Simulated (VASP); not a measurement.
**BP: single point with HSE06**

The system is BP.

```
B P
1.0
     0.05392    2.25419    2.25419
     2.25419    0.05392    2.25419
     2.25419    2.25419    0.05392
B P
1 1
Direct
  0.00107 0.00107 0.00107
  0.24893 0.24893 0.24893
```

This cell differs from its parent crystal: epitaxial 111 strain -3.0%.

| Item | Value |
| --- | --- |
| Program | VASP 6.6.1 |
| Task | single point |
| Functional | HSE06 |
| Potentials or basis | VASP PAW PBE potentials, release 64 (B, P) |
| Cutoff | 520 eV |
| k mesh | 6 × 6 × 6 |
| Occupations | gaussian, width 0.01 eV |
| Spin | no spin polarisation |
| Dipole correction | no |
| Grid for exact exchange (PRECFOCK) | Normal |
| Further INCAR settings | ALGO = Normal; EDIFF = 1e-06; NBANDS = 11 |
| Share of exact exchange | 0.25 |
| Screening parameter | 0.2079 1/Å |

The pressure is 8.5 GPa. The band gap on the k mesh is 1.68 eV (least direct gap 3.80 eV).

Stress tensor (GPa, compression positive):
```
 8.52 -5.23 -5.23
-5.23  8.52 -5.23
-5.23 -5.23  8.52
```

Levels at points of the mesh, in eV from the valence-band top:
| k point | band 2 | band 3 | band 4 | band 5 | band 6 | band 7 |
| --- | --- | --- | --- | --- | --- | --- |
| (0.00, 0.00, 0.00) | -0.40 | 0.00 | 0.00 | 3.80 | 4.53 | 4.53 |
| (0.50, 0.00, 0.00) | -10.56 | -2.30 | -2.16 | 4.73 | 5.43 | 5.74 |
| (0.50, 0.50, 0.00) | -10.02 | -5.09 | -4.65 | 1.68 | 2.37 | 14.10 |
| (0.50, 0.50, 0.50) | -10.61 | -1.84 | -1.84 | 5.52 | 5.86 | 5.86 |

Run time: 5 min on 1 thread of Intel(R) Xeon(R) 6975P-C (Granite Rapids) (shared host), peak memory 0.24 GiB.

Caveat: the cell differs from its parent crystal (epitaxial 111 strain -3.0%); the cell stands under pressure; the PAW data sets were made with another functional, which shifts forces and pressure a little. A k mesh can miss the band edges.
